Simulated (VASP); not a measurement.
# Au (Fm-3m) in VASP: notebook

Aim: see how the results for Au move with the level of theory and the settings. Levels: PBE+U, PBE. Tasks: single point.

Everything below comes from runs of VASP 6.6.1. Logs are shortened: lines on timing, memory, paths and dates and some standing lists are left out, and cuts for length are marked.

**1. The cell of the first run**

Symmetry: Fm-3m, No. 225, cubic system. Conventional cell: a = 4.129 Å, b = 4.129 Å, c = 4.129 Å, α = 90.00°, β = 90.00°, γ = 90.00°. Au (site symmetry m-3m) has 12 Au at 2.92 Å within 3.8 Å.

**2. Single point, PBE+U**

Contents of INCAR:

```
PREC = Accurate ; ENCUT = 500
EDIFF = 1E-6 ; ISMEAR = -1
SIGMA = 0.03 ; LREAL = F
LASPH = T ; NELM = 200
ALGO = Normal ; ISIF = 2
LWAVE = F ; LCHARG = F
LMAXMIX = 4 ; LDAU = T
LDAUTYPE = 2 ; LDAUL = 2
LDAUU = 4 ; LDAUJ = 0
LDAUPRINT = 1 ; GGA = PE
NBANDS = 12 ; GGA_COMPAT = F
```

Contents of KPOINTS:

```
Automatic mesh
0
Gamma
  14 14 14
```

Contents of POSCAR:

```
Au
1.0
    0.0000000000      2.0645970430      2.0645970430
    2.0645970430      0.0000000000      2.0645970430
    2.0645970430      2.0645970430      0.0000000000
Au
1
Direct
    0.0000000000      0.0000000000      0.0000000000
```

Potentials or basis: VASP PAW PBE potentials, release 64 (Au).

Run with:

```console
cat potpaw_PBE.64/Au/POTCAR > POTCAR
mpirun -np 1 vasp_std > vasp.out
```

OUTCAR:

```text
PREC = Accurate
   ENCUT = 500
   EDIFF = 1E-6
   ISMEAR = -1
   LREAL = F
   LASPH = T
   NELM = 200
   ISIF = 2
   GGA = PE

 ion  position               nearest neighbor table
   1  0.000  0.000  0.000-

  LATTYP: Found a face centered cubic cell.
 ALAT       =     4.1291940860

  Lattice vectors:

 A1 = (   0.0000000000,   2.0645970430,   2.0645970430)
 A2 = (   2.0645970430,   0.0000000000,   2.0645970430)
 A3 = (   2.0645970430,   2.0645970430,   0.0000000000)

Analysis of symmetry for initial positions (statically):
=====================================================================
 Subroutine PRICEL returns:
 Original cell was already a primitive cell.

 Routine SETGRP: Setting up the symmetry group for a
 face centered cubic supercell.

 Subroutine GETGRP returns: Found 48 space group operations
 (whereof 48 operations were pure point group operations)
 out of a pool of 48 trial point group operations.

The static configuration has the point symmetry O_h .

Analysis of symmetry for dynamics (positions and initial velocities):
=====================================================================
 Subroutine PRICEL returns:
 Original cell was already a primitive cell.

 Routine SETGRP: Setting up the symmetry group for a
 face centered cubic supercell.

 Subroutine GETGRP returns: Found 48 space group operations
 (whereof 48 operations were pure point group operations)
 out of a pool of 48 trial point group operations.

The dynamic configuration has the point symmetry O_h .

 Subroutine INISYM returns: Found 48 space group operations
 (whereof 48 operations are pure point group operations),
 and found     1 'primitive' translations

----------------------------------------------------------------------------------------

                                     Primitive cell

  volume of cell :      17.6009

  direct lattice vectors                    reciprocal lattice vectors
     0.000000000  2.064597043  2.064597043    -0.242178008  0.242178008  0.242178008
     2.064597043  0.000000000  2.064597043     0.242178008 -0.242178008  0.242178008
     2.064597043  2.064597043  0.000000000     0.242178008  0.242178008 -0.242178008

  length of vectors
     2.919781139  2.919781139  2.919781139     0.419464615  0.419464615  0.419464615

  position of ions in fractional coordinates (direct lattice)
     0.000000000  0.000000000  0.000000000

  ion indices of the primitive-cell ions
   primitive index   ion index
                 1           1

----------------------------------------------------------------------------------------

 KPOINTS: Automatic mesh

Automatic generation of k-mesh.
 Grid dimensions read from file:
 generate k-points for:   14   14   14

 Generating k-lattice:

  Cartesian coordinates                     Fractional coordinates (reciprocal lattice)
    -0.017298429  0.017298429  0.017298429     0.071428571  0.000000000  0.000000000
     0.017298429 -0.017298429  0.017298429     0.000000000  0.071428571  0.000000000
     0.017298429  0.017298429 -0.017298429     0.000000000  0.000000000  0.071428571

  Length of vectors
     0.029961758  0.029961758  0.029961758

  Shift w.r.t. Gamma in fractional coordinates (k-lattice)
     0.000000000  0.000000000  0.000000000

 Subroutine IBZKPT returns following result:
 ===========================================

 Found    104 irreducible k-points:

 Following reciprocal coordinates:
            Coordinates               Weight
  0.000000  0.000000  0.000000      1.000000
  0.071429  0.000000  0.000000      8.000000
  0.142857  0.000000  0.000000      8.000000
  0.214286  0.000000  0.000000      8.000000
  0.285714  0.000000  0.000000      8.000000
  0.357143  0.000000  0.000000      8.000000
[... 16 lines left out ...]
  0.214286  0.142857  0.000000     24.000000
  0.285714  0.142857  0.000000     24.000000
 [... further k-points ...]
   k-points           NKPTS =    104   k-points in BZ     NKDIM =    104   number of bands    NBANDS=     12
   number of dos      NEDOS =    301   number of ions     NIONS =      1
   total plane-waves  NPLWV =  13824
   dimension x,y,z NGX =    24 NGY =   24 NGZ =   24
   dimension x,y,z NGXF=    48 NGYF=   48 NGZF=   48
   ions per type =               1
   NGX,Y,Z   is equivalent  to a cutoff of  13.67, 13.67, 13.67 a.u.
   NGXF,Y,Z  is equivalent  to a cutoff of  27.33, 27.33, 27.33 a.u.
 SYSTEM =  unknown system
   PREC   = accura    normal or accurate (medium, high low for compatibility)
   ISTART =      0    job   : 0-new  1-cont  2-samecut
   ICHARG =      2    charge: 1-file 2-atom 10-const
   ISPIN  =      1    spin polarized calculation?
   LNONCOLLINEAR =      F non collinear calculations
   LSORBIT =      F    spin-orbit coupling
   LASPH  =      T    aspherical Exc in radial PAW
   ENCUT  =  500.0 eV  36.75 Ry    6.06 a.u.   5.32  5.32  5.32*2*pi/ulx,y,z
   NELM   =    200;   NELMIN=  2; NELMDL= -5     # of ELM steps
   EDIFF  = 0.1E-05   stopping-criterion for ELM
   LREAL  =      F    real-space projection
   EDIFFG = 0.1E-04   stopping-criterion for IOM
   NSW    =      0    number of steps for IOM
   IBRION =     -1    ionic relax: 0-MD 1-quasi-New 2-CG
   NFREE  =      0    steps in history (QN), initial steepest desc. (CG)
   ISIF   =      2    stress and relaxation
   ISYM   =      2    0-nonsym 1-usesym 2-fastsym
   POTIM  = 0.5000    time-step for ionic-motion
   TEBEG  =    0.0;   TEEND  =   0.0 temperature during run
   PSTRESS=    0.0 pullay stress
   NELECT =      11.0000    total number of electrons
   NUPDOWN=      -1.0000    fix difference up-down
   EMIN   =  10.00;   EMAX   =-10.00  energy-range for DOS
   EFERMI =   0.00;   METHOD = LEGACY
   ISMEAR =    -1;   SIGMA  =   0.03  broadening in eV -4-tet -1-fermi 0-gaus
   EFERMI_NEDOS =   21; number of points for ismear=-14 and -15
   IALGO  =     38    algorithm
   IMIX   =      4    mixing-type and parameters
     AMIX     =   0.40;   BMIX     =  1.00
     AMIX_MAG =   1.60;   BMIX_MAG =  1.00
  volume/ion in A,a.u.               =      17.60       118.78
  Fermi-wavevector in a.u.,A,eV,Ry     =   1.399675  2.645002 26.655025  1.959089
  Thomas-Fermi vector in A             =   2.522711
   LORBIT       =      0    0 simple, 1 ext, 2 COOP (PROOUT), +10 PAW based schemes
 LDA+U is selected, type is set to LDAUTYPE =  2
   angular momentum for each species LDAUL =     2
   U (eV)           for each species LDAUU =   4.0
   J (eV)           for each species LDAUJ =   0.0
   GGA     = PE    functional components
   LHFCALC =     F    Hartree Fock is set to
   AEXX    =    0.0000 exact exchange contribution
   IVDW    =     0    specifies the selected vdW correction
   LEPSILON=     F    determine dielectric tensor
   LRPA    =     F    only Hartree local field effects (RPA)
 non-spin polarized calculation
  energy-cutoff  :      500.00
  volume of cell :       17.60
 maximum number of plane-waves:       459
 NGX is ok and might be reduce to    24
   NGX = 11   NGY = 11   NGZ = 11

atom =   1  type =  1  l = 2

 onsite density matrix

spin component  1

  0.8964  0.0000 -0.0000  0.0000 -0.0000
  0.0000  0.8964 -0.0000  0.0000  0.0000
 -0.0000 -0.0000  0.9108 -0.0000 -0.0000
  0.0000  0.0000 -0.0000  0.8964  0.0000
 -0.0000  0.0000 -0.0000  0.0000  0.9108

spin component  2

  0.8964  0.0000 -0.0000  0.0000 -0.0000
  0.0000  0.8964 -0.0000  0.0000  0.0000
 -0.0000 -0.0000  0.9108 -0.0000 -0.0000
  0.0000  0.0000 -0.0000  0.8964  0.0000
 -0.0000  0.0000 -0.0000  0.0000  0.9108

 occupancies and eigenvectors

  o =  0.8964  v =  0.0000 -0.0252  0.0000  0.9997 -0.0000  0.0000  0.0000  0.0000  0.0000  0.0000      0.0000  0.0000  0.0000  0.0000  0.0000  0.0000  0.0000  0.0000  0.0000  0.0000
  o =  0.8964  v =  0.0000  0.0000  0.0000  0.0000  0.0000  0.0000 -0.0252  0.0000  0.9997 -0.0000      0.0000  0.0000  0.0000  0.0000  0.0000  0.0000  0.0000  0.0000  0.0000  0.0000
  o =  0.8964  v =  1.0000  0.0000  0.0000  0.0000  0.0000  0.0000  0.0000  0.0000  0.0000  0.0000      0.0000  0.0000  0.0000  0.0000  0.0000  0.0000  0.0000  0.0000  0.0000  0.0000
  o =  0.8964  v =  0.0000  0.0000  0.0000  0.0000  0.0000  1.0000  0.0000  0.0000  0.0000  0.0000      0.0000  0.0000  0.0000  0.0000  0.0000  0.0000  0.0000  0.0000  0.0000  0.0000
  o =  0.8964  v =  0.0000  0.9997  0.0000  0.0252 -0.0000  0.0000  0.0000  0.0000  0.0000  0.0000      0.0000  0.0000  0.0000  0.0000  0.0000  0.0000  0.0000  0.0000  0.0000  0.0000
  o =  0.8964  v =  0.0000  0.0000  0.0000  0.0000  0.0000  0.0000  0.9997  0.0000  0.0252 -0.0000      0.0000  0.0000  0.0000  0.0000  0.0000  0.0000  0.0000  0.0000  0.0000  0.0000
  o =  0.9108  v =  0.0000  0.0000  0.0000  0.0000  0.0000  0.0000  0.0000 -0.9999  0.0000 -0.0132      0.0000  0.0000  0.0000  0.0000  0.0000  0.0000  0.0000  0.0000  0.0000  0.0000
  o =  0.9108  v =  0.0000  0.0000 -0.9999  0.0000 -0.0132  0.0000  0.0000  0.0000  0.0000  0.0000      0.0000  0.0000  0.0000  0.0000  0.0000  0.0000  0.0000  0.0000  0.0000  0.0000
  o =  0.9108  v =  0.0000  0.0000  0.0000  0.0000  0.0000  0.0000  0.0000 -0.0132  0.0000  0.9999      0.0000  0.0000  0.0000  0.0000  0.0000  0.0000  0.0000  0.0000  0.0000  0.0000
  o =  0.9108  v =  0.0000  0.0000 -0.0132  0.0000  0.9999  0.0000  0.0000  0.0000  0.0000  0.0000      0.0000  0.0000  0.0000  0.0000  0.0000  0.0000  0.0000  0.0000  0.0000  0.0000

 number of electron      11.0000001 magnetization

 Free energy of the ion-electron system (eV)
  ---------------------------------------------------
  ext. energy  EPLUGINS =         0.00000000
  ---------------------------------------------------
  free energy    TOTEN  =        -1.27728441 eV

  energy without entropy =       -1.27627462  energy(sigma->0) =       -1.27677951

 E-fermi :   8.4339     XC(G=0): -12.4350

 val. band max:        8.4108394042   @ k =   0.5000   0.3571   0.1429
 cond. band min:       8.4677179990   @ k =   0.5000   0.2143   0.0714
 fundamental gap:      0.0568785948
 Fermi energy:         8.4338927559

 k-point     1 :       0.0000    0.0000    0.0000
  band No.  band energies     occupation
      1      -0.5213      2.00000
      2       3.2142      2.00000
      3       3.2142      2.00000
      4       3.2142      2.00000
      5       4.5647      2.00000
      6       4.5647      2.00000
      7      23.5425      0.00000
      8      27.3502      0.00000
      9      27.3502      0.00000
     10      27.3502      0.00000
     11      32.0822      0.00000
     12      35.2249      0.00000
[... 331 lines left out ...]
 k-point    24 :       0.2857    0.1429    0.0000
  band No.  band energies     occupation
      1       1.4233      2.00000
      2       2.6544      2.00000
      3       3.4874      2.00000
      4       3.8697      2.00000
      5       4.8333      2.00000
      6       5.1216      2.00000
      7      20.5675      0.00000
      8      24.7215      0.00000
      9      24.8763      0.00000
     10      26.7818      0.00000
     11      29.6673      0.00000
     12      33.0403      0.00000

 [... further k-points ...]
[... 5 lines left out ...]
  --------------------------------------------------------------------------------------
  -------------------------------------------------------------------------------------
  Total        0.1569083      0.1569083      0.1569083     -0.0000000     -0.0000000     -0.0000000
  in kB       14.2830344     14.2830344     14.2830344     -0.0000000     -0.0000000     -0.0000000
  external PRESSURE =      14.2830344 kB  Pullay stress =       0.0000000 kB

 VOLUME and BASIS-vectors are now :
 -----------------------------------------------------------------------------
  energy-cutoff  :      500.00
  volume of cell :       17.60
      direct lattice vectors                 reciprocal lattice vectors
     0.000000000  2.064597043  2.064597043    -0.242178008  0.242178008  0.242178008
     2.064597043  0.000000000  2.064597043     0.242178008 -0.242178008  0.242178008
     2.064597043  2.064597043  0.000000000     0.242178008  0.242178008 -0.242178008

 POSITION                                       TOTAL-FORCE (eV/Angst)
 -----------------------------------------------------------------------------------
      0.00000      0.00000      0.00000         0.000000      0.000000      0.000000
 -----------------------------------------------------------------------------------
    total drift:                                0.000000     -0.000000     -0.000000

  FREE ENERGIE OF THE ION-ELECTRON SYSTEM (eV)
  ---------------------------------------------------
  free  energy   TOTEN  =        -1.2772844118 eV

  energy  without entropy=       -1.2762746156  energy(sigma->0) =       -1.27677951
```

Wall time 10 s (1 thread of Intel Xeon 8481C, shared host); peak memory 0.15 GiB.

What came out:

```
Free energy            : -1.2773 eV
Pressure               : 1.4 GPa
Band gap on the k mesh : zero (an odd number of electrons rules out a gap without spin polarisation)
```

Levels at points of the mesh, in eV from the Fermi level:
```
           k point  band 4  band 5  band 6  band 7  band 8  band 9
(0.00, 0.00, 0.00)   -5.22   -3.87   -3.87   15.11   18.92   18.92
(0.50, 0.00, 0.00)   -2.70   -2.70   -0.26    3.03   14.52   17.48
(0.50, 0.50, 0.00)   -2.37   -2.37    1.68    5.82   10.49   10.49
```

Eigenvalues of the final occupation matrices:
```tsv
site	spin	trace	eigenvalues
site 1 d	1	4.51	0.90 0.90 0.90 0.91 0.91
site 1 d	2	4.51	0.90 0.90 0.90 0.91 0.91
```

Caveat: spin-orbit coupling is left out, which moves the levels of the heavy elements; U without spin polarisation on a metal has little footing; the U is typed as a test and isn't derived for this compound.

**3. Single point, PBE+U**

This run uses another cell than the first one, of 18.32 Å³/atom.

Contents of INCAR:

```
SYSTEM = Au
PREC = Accurate ; ENCUT = 500
EDIFF = 1E-6 ; ISMEAR = -1
SIGMA = 0.03 ; LREAL = .FALSE.
LASPH = .TRUE. ; NELM = 200
ALGO = Normal ; ISIF = 2
LWAVE = .FALSE. ; LCHARG = .FALSE.
LMAXMIX = 4 ; LDAU = .TRUE.
LDAUTYPE = 2 ; LDAUL = 2
LDAUU = 8 ; LDAUJ = 0
LDAUPRINT = 1 ; GGA = PE
NBANDS = 12 ; GGA_COMPAT = .FALSE.
```

Contents of KPOINTS:

```
Automatic mesh
0
G
  14 14 14
  0 0 0
```

Contents of POSCAR:

```
Au
1.0
    0.0000000000      2.0923130622      2.0923130622
    2.0923130622      0.0000000000      2.0923130622
    2.0923130622      2.0923130622      0.0000000000
Au
1
Direct
    0.0000000000      0.0000000000      0.0000000000
```

Potentials or basis: VASP PAW PBE potentials, release 64 (Au).

Run with:

```console
cat potpaw_PBE.64/Au/POTCAR > POTCAR
mpirun -np 1 vasp_std > vasp.out
```

It took 12 s on 1 thread of Intel Xeon 8481C, shared host; peak memory 0.15 GiB.

The run converged. Its results:

| Quantity | Value |
| --- | --- |
| Free energy | 0.3120 eV |
| Pressure | -3.7 GPa |
| Band gap on the k mesh | zero (an odd number of electrons rules out a gap without spin polarisation) |

Levels at points of the mesh, in eV from the Fermi level:
| k point | band 4 | band 5 | band 6 | band 7 | band 8 | band 9 |
| --- | --- | --- | --- | --- | --- | --- |
| (0.00, 0.00, 0.00) | -6.04 | -4.84 | -4.84 | 15.60 | 19.17 | 19.17 |
| (0.50, 0.00, 0.00) | -3.74 | -3.74 | 0.37 | 2.84 | 14.98 | 17.66 |
| (0.50, 0.50, 0.00) | -3.43 | -3.43 | 2.26 | 5.70 | 10.85 | 10.85 |

Eigenvalues of the final occupation matrices:
| site | spin | trace | eigenvalues |
| --- | --- | --- | --- |
| site 1 d | 1 | 4.62 | 0.92 0.92 0.92 0.93 0.93 |
| site 1 d | 2 | 4.62 | 0.92 0.92 0.92 0.93 0.93 |

Caveat: the cell stands under tension; spin-orbit coupling is left out, which moves the levels of the heavy elements; U without spin polarisation on a metal has little footing; the U is typed as a test and isn't derived for this compound.

**4. Single point, PBE**

This run uses another cell than the first one, of 17.96 Å³/atom.

Contents of INCAR:

```
ALGO = Normal ; EDIFF = 1E-6
ENCUT = 500 ; GGA = PE
GGA_COMPAT = F ; ISIF = 2
ISMEAR = -1 ; LASPH = T
LCHARG = F ; LREAL = F
LWAVE = F ; NBANDS = 12
NELM = 120 ; PREC = Accurate
SIGMA = 0.03
```

Contents of KPOINTS:

```
k-points
0
Gamma
  14 14 14
```

Contents of POSCAR:

```
Au
1.0
    0.0000000000      2.0785474462      2.0785474462
    2.0785474462      0.0000000000      2.0785474462
    2.0785474462      2.0785474462      0.0000000000
Au
1
Direct
    0.0000000000      0.0000000000      0.0000000000
```

Run with:

```console
cat potpaw_PBE.64/Au/POTCAR > POTCAR
mpirun -np 1 vasp_std > vasp.out
```

Run time: 14 s. Hardware: 1 thread of Intel Xeon 8481C, shared host; peak memory 0.15 GiB.

The run converged. Its results:

| Property | Result |
| --- | --- |
| Free energy | -3.2184 eV |
| Pressure | -0.3 GPa |
| Band gap on the k mesh | zero (an odd number of electrons rules out a gap without spin polarisation) |

Levels at points of the mesh, in eV from the Fermi level:
```tsv
k point	band 4	band 5	band 6	band 7	band 8	band 9
(0.00, 0.00, 0.00)	-4.34	-2.96	-2.96	14.66	18.36	18.36
(0.50, 0.00, 0.00)	-1.86	-1.86	-0.63	2.88	14.10	16.82
(0.50, 0.50, 0.00)	-1.57	-1.57	1.25	5.44	9.94	9.94
```

Caveat: spin-orbit coupling is left out, which moves the levels of the heavy elements.

**5. Overview**

```tsv
level	U	cell	gap on the mesh (eV)	pressure (GPa)
PBE+U	Au d U = 4.0 eV	a = 2.920 Å, angles 60.0°, 1 atom	none	1.4
PBE+U	Au d U = 8.0 eV	a = 2.959 Å, angles 60.0°, 1 atom	none	-3.7
PBE	-	a = 2.940 Å, angles 60.0°, 1 atom	none	-0.3
```

Alike in all rows: task single point; potentials or basis VASP PAW PBE potentials, release 64 (Au); no spin polarisation; k mesh 14 × 14 × 14; cutoff (eV) 500; smearing fermi-dirac 0.03 eV.

Caveats: spin-orbit coupling is left out, which moves the levels of the heavy elements; U without spin polarisation on a metal has little footing (at least some runs); the U is typed as a test and isn't derived for this compound (at least some runs); the cell stands under tension (at least some runs).

Absolute energies hang on the potentials; compare differences alone.

The gap in the log of VASP goes by the Fermi energy; the results here count the filled bands.